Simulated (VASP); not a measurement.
Pd:

```
Pd
1.0
     4.90084    0.00000    0.00000
     0.00000    4.90084    0.00000
     0.00000    0.00000    4.90084
Pd
8
Cartesian
  0.0000 0.0000 0.0000
  2.4504 2.4504 2.4504
  1.2252 0.0000 2.4504
  3.6756 0.0000 2.4504
  2.4504 1.2252 0.0000
  2.4504 3.6756 0.0000
  0.0000 2.4504 1.2252
  0.0000 2.4504 3.6756
```

* Program: VASP 6.6.1
* Task: relaxation of cell and atoms
* Functional: PBEsol
* Potentials or basis: VASP PAW PBE potentials, release 64 (Pd)
* Cutoff: 500 eV
* k mesh: 5 × 5 × 5
* Occupations: fermi-dirac, width 0.1 eV
* Spin: no spin polarisation

At the start: pressure 3.3 GPa; volume 14.71 Å³/atom.

Task: How do energy, volume and symmetry change on relaxing?

Result: Over 3 steps the energy falls by 2.4 meV/atom and the volume is 14.96 Å³/atom (+1.7 %); space group Pm-3n (No. 223, to 0.1 Å) before and after.

Step by step:
```
step  energy change (eV)  largest force (eV/Å)  pressure (GPa)  volume (Å³)
   1              0.0000                0.0000            3.26       117.71
   2              0.0290                0.0000           -4.67       122.88
   3             -0.0194                0.0000           -0.02       119.67
```

Final structure:
```cif
data_structure
_symmetry_space_group_name_H-M 'P 1'
_symmetry_Int_Tables_number 1
_cell_length_a 4.9279
_cell_length_b 4.9279
_cell_length_c 4.9279
_cell_angle_alpha 90.000
_cell_angle_beta 90.000
_cell_angle_gamma 90.000
_cell_volume 119.67
loop_
_atom_site_label
_atom_site_type_symbol
_atom_site_fract_x
_atom_site_fract_y
_atom_site_fract_z
_atom_site_occupancy
Pd1 Pd 0.00000 0.00000 0.00000 1
Pd2 Pd 0.50000 0.50000 0.50000 1
Pd3 Pd 0.25000 0.00000 0.50000 1
Pd4 Pd 0.75000 0.00000 0.50000 1
Pd5 Pd 0.50000 0.25000 0.00000 1
Pd6 Pd 0.50000 0.75000 0.00000 1
Pd7 Pd 0.00000 0.50000 0.25000 1
Pd8 Pd 0.00000 0.50000 0.75000 1
```

Caveat: the PAW data sets were made with another functional, which shifts forces and pressure a little.

Timing: the PBEsol cell relaxation behind this (8 atoms in its input) took 2.5 min (wall time) on one MPI rank of Intel Xeon 8481C. The command was `mpirun -np 1 vasp_std > vasp.out`. The host was shared with other jobs.
